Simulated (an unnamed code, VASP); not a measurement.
# Two plane-wave programs on MoS2

```
CELL_PARAMETERS angstrom
3.12506 0.00000 0.00000
-1.56253 2.70638 0.00000
0.00000 0.00000 25.11059
ATOMIC_POSITIONS crystal
S 0.33333 0.66667 0.58680
S 0.33333 0.66667 0.71262
Mo 0.00000 0.00000 0.65066
```

Alike in both runs: task single point; functional PBEsol; dispersion D4; k mesh 12 × 12 × 1; occupations gaussian, width 0.04 eV; no spin polarisation.

```csv
,VASP,unnamed code
version,VASP 6.6.1,unnamed code
potentials or method,"VASP PAW PBE potentials, release 64 (S, Mo_sv), cutoff 400 eV","scalar-relativistic, plane waves, PAW"
valence electrons in the cell,26,26
```

```tsv
	VASP	unnamed code	unnamed code less VASP
gap on the k mesh at the Fermi level (eV)	1.86	1.86	-0.003
least direct gap on the mesh (eV)	1.90	1.89	-0.005
rms of the force components (eV/Å)	0.338	0.338	+0.0004
```

VASP's potentials were made for PBE, not for PBEsol.

Time and hardware:

|  | VASP | unnamed code |
| --- | --- | --- |
| wall time | not given | 4.1 s |
| run on | 1 core | 2 threads |
| processor | Intel Xeon 8259CL | Intel Xeon Platinum 8488C (Sapphire Rapids) |
| launch command | `mpirun -np 1 vasp_std > vasp.out` | `dft run input.yaml --threads 2 --pin off --max-ram 5120MiB --backend cpu --events-out ev --progress --plain --runs-dir out` |

Each time is that of a single run on a host shared with other jobs, which can slow it. A run may also have computed things that aren't shown. The unnamed code was a development build. These times show the scale of the cost.
